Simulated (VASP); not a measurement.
Runs of VASP 6.6.1 on Ti. The structure is that of space group P6_3/mmc (No. 194), or close to it. The cells are those of the table. 

```csv
task,level,cell,k mesh,cutoff (eV),smearing,grid for exact exchange (PRECFOCK),share of exact exchange,second try,screening parameter,gap on the mesh (eV),pressure (GPa),relaxed volume (Å³/atom)
single point,RPBE+D3(BJ),"a = 2.654, b = 2.654, c = 4.266 Å, angles 90.0, 90.0, 120.0°, 2 atoms",10 × 10 × 6,520,fermi-dirac 0.05 eV,-,-,-,-,none,-1.0,-
relaxation of cell and atoms,PBEsol+D4,"relaxed from a = 2.950, b = 2.950, c = 4.680 Å, angles 90.0, 90.0, 120.0°, 2 atoms",10 × 10 × 6,600,fermi-dirac 0.05 eV,-,-,-,-,none,0.0,16.52
single point,PBEsol-based global hybrid with 25 % exact exchange,"a = 3.008, b = 3.008, c = 4.772 Å, angles 90.0, 90.0, 120.0°, 2 atoms",5 × 5 × 3,520,fermi-dirac 0.05 eV,Normal,0.25,-,-,none,(b),-
relaxation of cell and atoms,PBEsol-based screened hybrid with 25 % exact exchange,"relaxed from a = 2.950, b = 2.950, c = 4.680 Å, angles 90.0, 90.0, 120.0°, 2 atoms",5 × 5 × 3,550,fermi-dirac 0.05 eV,Normal,0.25,timeout,0.207 1/Å,none,0.0,16.57
single point,PBE,"a = 2.950, b = 2.950, c = 4.680 Å, angles 90.0, 90.0, 120.0°, 2 atoms",10 × 10 × 6,520,gaussian 0.016 eV,-,-,-,-,none,-1.7,-
single point,PBE,"a = 2.950, b = 2.950, c = 4.680 Å, angles 90.0, 90.0, 120.0°, 2 atoms",7 × 7 × 4,520,fermi-dirac 0.03 eV,-,-,-,-,none,-1.7,-
single point,B3LYP,"a = 2.950, b = 2.950, c = 4.680 Å, angles 90.0, 90.0, 120.0°, 2 atoms",5 × 5 × 3,520,fermi-dirac 0.05 eV,Normal,0.2,-,-,none,(a),-
single point,HSE06,"a = 2.910, b = 2.910, c = 4.617 Å, angles 90.0, 90.0, 120.0°, 2 atoms",5 × 5 × 3,520,fermi-dirac 0.05 eV,Normal,0.25,-,0.2079 1/Å,none,0.8,-
single point,PBEsol-based global hybrid with 25 % exact exchange,"a = 2.950, b = 2.950, c = 4.680 Å, angles 90.0, 90.0, 120.0°, 2 atoms",6 × 6 × 3,520,fermi-dirac 0.05 eV,Normal,0.25,-,-,none,-6.9,-
relaxation of cell and atoms,RPBE+D3(BJ),"relaxed from a = 2.950, b = 2.950, c = 4.680 Å, angles 90.0, 90.0, 120.0°, 2 atoms",10 × 10 × 6,600,fermi-dirac 0.05 eV,-,-,-,-,none,0.0,12.93
single point,PBEsol-based screened hybrid with 25 % exact exchange,"a = 2.928, b = 2.928, c = 4.483 Å, angles 90.0, 90.0, 120.0°, 2 atoms",5 × 5 × 3,520,fermi-dirac 0.05 eV,Normal,0.25,-,0.207 1/Å,none,-0.6,-
```

Alike in all rows: potentials or basis VASP PAW PBE potentials, release 64 (Ti_sv); no spin polarisation.

Question: Estimate the missing entries.

Answer: (a) -2.2; (b) -13.3.

Caveats: some runs use coarse meshes; the PAW data sets were made with another functional, which shifts forces and pressure a little (at least some runs); the dispersion term is far too large for a dense solid, which distorts pressure and volume (at least some runs); the volume moved by over 15 % at a fixed basis, so the end points are rough (at least some runs).

A gap of «none» marks levels without a gap at the run's occupations.

Timing: 11 timed runs behind this (inputs of 2 atoms) needed 15 s to 45 min of wall time each (median 15 min), on 1 to 8 MPI ranks of various AMD EPYC and Intel Xeon processors. Of these: RPBE+D3(BJ) single point, 20 s on one MPI rank; PBE single point (2 runs), 15 to 26 s each on one MPI rank; PBEsol+D4 cell relaxation, 2.3 min on one MPI rank; RPBE+D3(BJ) cell relaxation, 4.1 min on one MPI rank; HSE06 single point, 17 min on one MPI rank; B3LYP single point, 38 min on one MPI rank. Launch command of the longest: `mpirun -np 1 vasp_std > vasp.out`. Each time covers all that its run computed. The hosts were shared with other jobs.
